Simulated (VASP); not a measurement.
Write the native input for VASP 6.6.1 that does the following.

- Task: single point
- Functional: PBE
- Potentials or basis: VASP PAW PBE potentials, release 64 (Zn, S)
- Cutoff: 520 eV
- k mesh: 12 × 12 × 4
- Occupations: gaussian, width 0.02 eV
- Spin: no spin polarisation
- Dipole correction: no
- Further INCAR settings: ALGO = Normal; EDIFF = 1e-06; NBANDS = 26

The structure of ZnS lies in POSCAR:

```
ZnS
1.0
    3.7287449274      0.0000000000      0.0000000000
   -1.8643724637      3.2291878314      0.0000000000
    0.0000000000      0.0000000000      6.4181266364
Zn S
2 2
Direct
    0.3333333333      0.6666666667      0.0031990266
    0.6666666667      0.3333333333      0.5031990266
    0.3333333333      0.6666666667      0.3718009734
    0.6666666667      0.3333333333      0.8718009734
```

This cell differs from its parent crystal: biaxial strain in the a-b plane: -3.0 %.

One way to write it, as run:

INCAR

```
PREC = Accurate
ENCUT = 520
EDIFF = 1E-6
ISMEAR = 0
SIGMA = 0.02
LREAL = F
LASPH = T
NELM = 60
ALGO = Normal
ISIF = 2
LWAVE = F
LCHARG = F
GGA = PE
NBANDS = 26
```

KPOINTS

```
Automatic mesh
0
Gamma
  12 12 4
```

Potentials or basis: VASP PAW PBE potentials, release 64 (Zn, S).

Run with:

```bash
$ cat potpaw_PBE.64/Zn/POTCAR potpaw_PBE.64/S/POTCAR > POTCAR
$ mpirun -np 1 vasp_std > vasp.out
```

It gave:

```yaml
Pressure: 3.5 GPa
Largest_force: 0.118 eV/Å
Band_gap_on_the_k_mesh: 2.09 eV
```

Caveat: the cell differs from its parent crystal (biaxial strain in the a-b plane: -3.0 %); the stress differs along the axes, from -0 to 5 GPa.

It took 41 s on 1 thread of AMD EPYC 9R45 96-Core Processor (Zen 5), on a shared host, peak memory 0.21 GiB.
